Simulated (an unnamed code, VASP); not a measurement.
# Co in VASP and in the unnamed code

```
Co
1.0
     2.48736    0.00000    0.00000
    -1.24368    2.15412    0.00000
     0.00000    0.00000    4.06329
Co
2
Direct
  0.66667 0.33333 0.25986
  0.33333 0.66667 0.74014
```

Alike in both runs: task single point; functional LDA; k mesh 12 × 12 × 12; occupations fermi-dirac, width 0.08 eV; collinear spin.

|  | VASP | unnamed code |
| --- | --- | --- |
| version | VASP 6.6.1 | unnamed code |
| potentials or method | VASP PAW LDA potentials, release 64 (Co), cutoff 520 eV | all-electron PAW with datasets made for the crystal, scalar-relativistic |

|  | VASP | unnamed code | unnamed code less VASP |
| --- | --- | --- | --- |
| net moment per atom (μB) | 1.54 | 1.59 | +0.044 |
| size of the moment on the site where the two differ most (μB) | 1.54 | 1.64 | +0.091 |

LDA's correlation is that of Perdew and Zunger in VASP and of Perdew and Wang (1992) in the unnamed code. Site moments also hang on the region over which each program counts them. The unnamed code ran all-electron here, and VASP with PAW potentials. The unnamed code's warnings: band levels unverified.

Run times:

- unnamed code: 7.0 min of wall time on 2 threads of an Arm Neoverse V1, started by `dft run input.yaml --threads 2 --pin off --max-ram 5120MiB --backend cpu --events-out ev --progress --plain --runs-dir out`.

Each time is that of a single run on a shared host, so it is rough. A time includes anything else that the run computed. The unnamed code was a development build. These times show the scale of the cost.
